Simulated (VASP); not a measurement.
A run of VASP 6.6.1:

INCAR

```
ALGO = Normal ; EDIFF = 1E-7
EDIFFG = -0.03 ; ENCUT = 500
GGA = PS ; GGA_COMPAT = F
IBRION = 2 ; ISIF = 3
ISMEAR = -1 ; LASPH = T
LCHARG = F ; LREAL = F
LWAVE = F ; NELM = 120
NELMIN = 4 ; NSW = 80
PREC = Accurate ; SIGMA = 0.1
```

KPOINTS

```
k-points
0
Gamma
  8 8 8
```

Contents of POSCAR:

```
Sr
1.0
    2.4150000000      2.4150000000      2.4150000000
   -2.4150000000      2.4150000000      2.4150000000
   -2.4150000000     -2.4150000000      2.4150000000
Sr
1
Direct
    0.0000000000      0.0000000000      0.0000000000
```

Potentials or basis: VASP PAW PBE potentials, release 64 (Sr_sv).

Run with:

```sh
$ cat potpaw_PBE.64/Sr_sv/POTCAR > POTCAR
$ mpirun -np 1 vasp_std > vasp.out
```

Hardware: 1 thread of Intel Xeon 8481C, with other jobs on the host.

How long does it take, and how much memory?

Run time: 40 s on 1 thread of Intel Xeon 8481C, on a shared host, peak memory 0.19 GiB. Counts: scf iterations 33, k points 29, ion steps 3.
